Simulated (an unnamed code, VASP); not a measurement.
**GaN in VASP and in the unnamed code**

Contents of POSCAR:

```
GaN
1.0
    2.9806400000      0.0000000000      0.0000000000
   -1.4903200000      2.5813100000      0.0000000000
    0.0000000000      0.0000000000      2.6833700000
Ga N
1 1
Direct
    0.6666700000      0.3333300000      0.5000000000
    0.0000000000      0.0000000000      0.0000000000
```

Contents of INCAR.step1:

```
SYSTEM = GaN
ALGO = Normal
EDIFF = 1E-5
ENCUT = 520
GGA = PE
ISIF = 2
ISMEAR = -1
LASPH = .TRUE.
LCHARG = .FALSE.
LREAL = .FALSE.
LWAVE = .TRUE.
NBANDS = 16
NELM = 60
PREC = Accurate
SIGMA = 0.05
```

Contents of INCAR.step2:

```
SYSTEM = GaN
AEXX = 0.5
ALGO = Normal
EDIFF = 1E-6
ENCUT = 520
GGA = PE
HFSCREEN = 0.2
ISIF = 2
ISMEAR = -1
ISTART = 1
LASPH = .TRUE.
LCHARG = .FALSE.
LHFCALC = .TRUE.
LREAL = .FALSE.
LWAVE = .FALSE.
NBANDS = 16
NELM = 60
PREC = Accurate
PRECFOCK = Normal
SIGMA = 0.05
```

Contents of KPOINTS:

```
k-points
0
G
  5 5 5
  0 0 0
```

File input.yaml:

```yaml
crystal:
  lattice:
    - [2.98064, 0.0, 0.0]
    - [-1.49032, 2.58131, 0.0]
    - [0.0, 0.0, 2.68337]
  atoms:
    - { symbol: Ga, position: [0.66667, 0.33333, 0.5] }
    - { symbol: "N", position: [0.0, 0.0, 0.0] }
hamiltonian:
  xc: { exchange: pbe, correlation: pbe, exx: { coeff: 0.5, omega: 0.2 } }
  pseudopotentials: { kind: paw }
kpoints:
  mp_grid: { grid: [5, 5, 5] }
scf:
  occupations: { method: fermi_dirac, width: 0.05 }
output:
  forces: true
  stress: true
  eigenvalues: true
```

Alike in both runs: task single point; functional PBE-based screened hybrid with a share of 0.5 of exact exchange and HFSCREEN = 0.2; k mesh 5 × 5 × 5; occupations fermi-dirac, width 0.05 eV; no spin polarisation.

|  | VASP | unnamed code |
| --- | --- | --- |
| version | VASP 6.6.1 | unnamed code |
| potentials or method | VASP PAW PBE potentials, release 64 (Ga_d, N) | unnamed-code PAW |
| plane-wave cutoff (eV) | 520 | 420 |
| valence electrons in the cell | 18 | 18 |

VASP gave:

* gap on the k mesh at the Fermi level (eV): 1.56
* least direct gap on the mesh (eV): 3.00
* pressure (GPa): -17.6
* traceless stress, the component that is largest in VASP (GPa): -0.34

Q: Which values does the unnamed code return?

A: gap on the k mesh at the Fermi level (eV): 1.55; least direct gap on the mesh (eV): 2.98; pressure (GPa): -18.5; traceless stress, the component that is largest in VASP (GPa): -0.44.

VASP's potentials were made for PBE, not for PBE-based screened hybrid.

The k mesh is coarse, so the values compare programs but aren't converged. Noted on the unnamed code's run: odd divisions of the mesh miss points on the zone boundary, where band edges often lie, so the gap on the mesh can be too wide.

How long it took:

- unnamed code: 10 s of wall time on 2 threads of an Arm Neoverse V1, started by `dft run input.yaml --threads 2 --pin off --max-ram 5632MiB --backend cpu --events-out ev --progress --plain --runs-dir out`.

Each run was timed once on a shared host, so it is rough. A time includes anything else that the run computed. The unnamed code was a development build. These times show the scale of the cost.
